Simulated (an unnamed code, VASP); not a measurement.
## B3C2Br: VASP beside the unnamed code

INCAR

```
SYSTEM = B3C2Br
PREC = Accurate
ENCUT = 600
EDIFF = 1E-7
ISMEAR = 0
SIGMA = 0.1
LREAL = .FALSE.
LASPH = .TRUE.
NELM = 80
ALGO = Normal
ISIF = 3
LWAVE = .FALSE.
LCHARG = .FALSE.
GGA = PE
IBRION = 2
NSW = 90
EDIFFG = -0.04
```

The input KPOINTS:

```
Automatic mesh
0
G
  6 6 4
  0 0 0
```

File POSCAR:

```
B3C2Br
1.0
    3.4660912081      0.0000000000      0.0000000000
    0.0000000000      3.4660912081      0.0000000000
    0.0000000000      0.0000000000      7.1087288388
B C Br
3 2 1
Direct
    0.0000000000      0.0000000000      0.5489931689
    0.5000000000      0.5000000000      0.7060460627
    0.0000000000      0.0000000000      0.7737329863
    0.5000000000      0.0000000000      0.7267719479
    0.0000000000      0.5000000000      0.7267719479
    0.0000000000      0.0000000000      0.2875422262
```

Input for the unnamed code:

```yaml
crystal:
  lattice:
    - [3.4660912081, 0.0, 0.0]
    - [0.0, 3.4660912081, 0.0]
    - [0.0, 0.0, 7.1087288388]
  atoms:
    - { symbol: B, position: [0.0, 0.0, 0.5489931689] }
    - { symbol: B, position: [0.5, 0.5, 0.7060460627] }
    - { symbol: B, position: [0.0, 0.0, 0.7737329863] }
    - { symbol: C, position: [0.5, 0.0, 0.7267719479] }
    - { symbol: C, position: [0.0, 0.5, 0.7267719479] }
    - { symbol: Br, position: [0.0, 0.0, 0.2875422262] }
basis:
  ecutwfc: 420
kpoints:
  mp_grid: { grid: [6, 6, 4] }
hamiltonian:
  xc: pbe
scf:
  occupations: { method: gaussian, width: 0.1 }
  lower_state_search: "off"
output:
  forces: true
  stress: true
  eigenvalues: true
relax:
  adjacent_minimum: "off"
  f_tol: 0.04
  max_steps: 70
  cell: { stress_tol: 0.4 }
```

Alike in both runs: task relaxation of cell and atoms; functional PBE; k mesh 6 × 6 × 4; occupations gaussian, width 0.1 eV; no spin polarisation.

```csv
,VASP,unnamed code
version,VASP 6.6.1,unnamed code
potentials or method,"VASP PAW PBE potentials, release 64 (B, C, Br)","scalar-relativistic, plane waves, PAW"
plane-wave cutoff (eV),600,420
valence electrons in the cell,24,24
```

|  | VASP | unnamed code | unnamed code less VASP |
| --- | --- | --- | --- |
| gap on the k mesh at the Fermi level, each at its own relaxed structure (eV) | none | none | - |
| relaxed volume (Å³/atom) | 13.99 | 14.17 | +0.179 |
| relaxed length of the cell vector where the two differ most in proportion (Å) | 7.116 | 7.207 | +0.0903 |

A gap of «none» marks a metal or a gap that the smearing closes.

How long it took:

|  | VASP | unnamed code |
| --- | --- | --- |
| wall time | not given | 24 s |
| run on | 1 core | 1 thread |
| processor | AMD EPYC 9755 | Arm Neoverse V2 |
| launch command | `mpirun -np 1 vasp_std > vasp.out` | `dft run input.yaml --threads 1 --pin off --max-ram 2560MiB --backend cpu --events-out ev --progress --plain --runs-dir out` |

Each time is that of a single run on a host shared with other jobs, which can slow it. The unnamed code's time covers its whole relaxation, of 6 steps. The unnamed code was a development build. These times show the scale of the cost.
